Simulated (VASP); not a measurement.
**PbO2: single point with PBEsol**

Crystal: PbO2.

```
Pb O
1.0
     5.22214    0.00000    0.00000
     0.00000    4.94104    0.00000
     0.00000    0.00000    3.37318
Pb O
2 4
Cartesian
  0.0000 0.0000 0.0000
  2.6111 2.4705 1.6866
  1.6890 1.4355 0.0000
  0.9220 3.9060 1.6866
  3.5331 3.5056 0.0000
  4.3001 1.0351 1.6866
```

This cell differs from its parent crystal: uniaxial strain along a: +4.5 %.

```yaml
Program: VASP 6.6.1
Task: single point
Functional: PBEsol
Potentials_or_basis: VASP PAW PBE potentials, release 64 (Pb_d, O)
Cutoff: 600 eV
k_mesh: 8 × 8 × 10
Occupations: gaussian, width 0.1 eV
Spin: no spin polarisation
Dipole_correction: no
Further_INCAR_settings: ALGO = Normal; EDIFF = 1e-06; NBANDS = 35
```

```yaml
Pressure: -2.3 GPa
Largest_force: 0.023 eV/Å
Band_gap_on_the_k_mesh: 0.16 eV (least direct gap 0.28 eV)
```

Forces on the atoms (eV/Å):
```
Pb   0.000  0.000  0.000
Pb   0.000  0.000  0.000
O    0.009  0.021  0.000
O   -0.009  0.021  0.000
O   -0.009 -0.021  0.000
O    0.009 -0.021  0.000
```

Stress tensor (GPa, compression positive):
```
-3.79  0.00  0.00
 0.00 -2.09  0.00
 0.00  0.00 -1.00
```

Levels at points of the mesh, in eV from the valence-band top:
```csv
k point,band 23,band 24,band 25,band 26,band 27,band 28,band 29,band 30
"(0.00, 0.00, 0.00)",-0.53,-0.53,-0.48,-0.43,0.16,4.14,5.71,6.02
"(0.50, 0.00, 0.00)",-0.52,-0.52,-0.32,-0.32,2.30,2.30,6.71,6.71
"(0.00, 0.50, 0.00)",-0.56,-0.56,-0.29,-0.29,2.15,2.15,6.25,6.25
"(0.50, 0.50, 0.00)",-0.56,-0.56,-0.38,-0.38,2.70,2.70,6.60,6.60
"(0.00, 0.00, 0.50)",-1.00,-1.00,-0.63,-0.63,3.56,3.56,8.55,8.55
"(0.50, 0.00, 0.50)",-0.80,-0.80,-0.21,-0.21,3.78,3.78,6.84,6.84
"(0.00, 0.50, 0.50)",-0.55,-0.55,-0.23,-0.23,3.87,3.87,7.09,7.09
"(0.50, 0.50, 0.50)",-0.60,-0.60,-0.44,-0.44,2.69,2.69,8.05,8.05
```

Run time: 14 min on 1 thread of Intel Xeon 8259CL (shared host), peak memory 0.52 GiB.

Caveat: the cell differs from its parent crystal (uniaxial strain along a: +4.5 %); the PAW data sets were made with another functional, which shifts forces and pressure a little; spin-orbit coupling is left out, which moves the levels of the heavy elements. A k mesh can miss the band edges.
